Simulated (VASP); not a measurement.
# Nb: relaxation of cell and atoms with BLYP

The system is Nb.

```xyz
1
Lattice="-1.6502 1.6502 1.6502 1.6502 -1.6502 1.6502 1.6502 1.6502 -1.6502" Properties=species:S:1:pos:R:3 pbc="T T T"
Nb    0.0000    0.0000    0.0000
```

```json
{
 "Program": "VASP 6.6.1",
 "Task": "relaxation of cell and atoms",
 "Functional": "BLYP",
 "Potentials or basis": "VASP PAW PBE potentials, release 64 (Nb_sv)",
 "Cutoff": "500 eV",
 "k mesh": "13 × 13 × 13",
 "Occupations": "fermi-dirac, width 0.1 eV",
 "Spin": "no spin polarisation",
 "Dipole correction": "no",
 "Further INCAR settings": "ALGO = Normal; EDIFF = 1e-07; IBRION = 2; EDIFFG = -0.01; NSW = 80; ISIF = 3"
}
```

| Property | Result |
| --- | --- |
| Relaxed volume | 18.80 Å³/atom |
| Relaxed cell | a = 2.901 Å, b = 2.901 Å, c = 2.901 Å, α = 109.47°, β = 109.47°, γ = 109.47° |
| Space group after relaxing (to 0.1 Å) | Im-3m (No. 229) |
| Energy gained by relaxing | 19.0 meV/atom |
| Ionic steps | 4 |
| Pressure after relaxing | 0.0 GPa |
| Band gap on the k mesh | zero (an odd number of electrons rules out a gap without spin polarisation) |

Step by step:
| step | energy change (eV) | largest force (eV/Å) | pressure (GPa) | volume (Å³) |
| --- | --- | --- | --- | --- |
| 1 | 0.0000 | 0.0000 | 7.68 | 17.98 |
| 2 | 0.0331 | 0.0000 | -10.38 | 20.31 |
| 3 | -0.0190 | 0.0000 | -0.16 | 18.82 |
| 4 | -0.0190 | 0.0000 | -0.01 | 18.80 |

Final structure:
```cif
data_structure
_symmetry_space_group_name_H-M 'P 1'
_symmetry_Int_Tables_number 1
_cell_length_a 2.9014
_cell_length_b 2.9014
_cell_length_c 2.9014
_cell_angle_alpha 109.471
_cell_angle_beta 109.471
_cell_angle_gamma 109.471
_cell_volume 18.80
loop_
_atom_site_label
_atom_site_type_symbol
_atom_site_fract_x
_atom_site_fract_y
_atom_site_fract_z
_atom_site_occupancy
Nb1 Nb 0.00000 0.00000 0.00000 1
```

Levels at points of the mesh, in eV from the Fermi level:
| k point | band 3 | band 4 | band 5 | band 6 | band 7 | band 8 | band 9 | band 10 |
| --- | --- | --- | --- | --- | --- | --- | --- | --- |
| (0.00, 0.00, 0.00) | -29.83 | -29.83 | -5.71 | 0.26 | 0.26 | 0.26 | 3.04 | 3.04 |

Wall time 63 s on 1 thread of Intel Xeon 8481C, on a shared host, peak memory 0.15 GiB.

Caveat: the PAW data sets were made with another functional, which shifts forces and pressure a little. BLYP gives volumes clearly too large for solids.
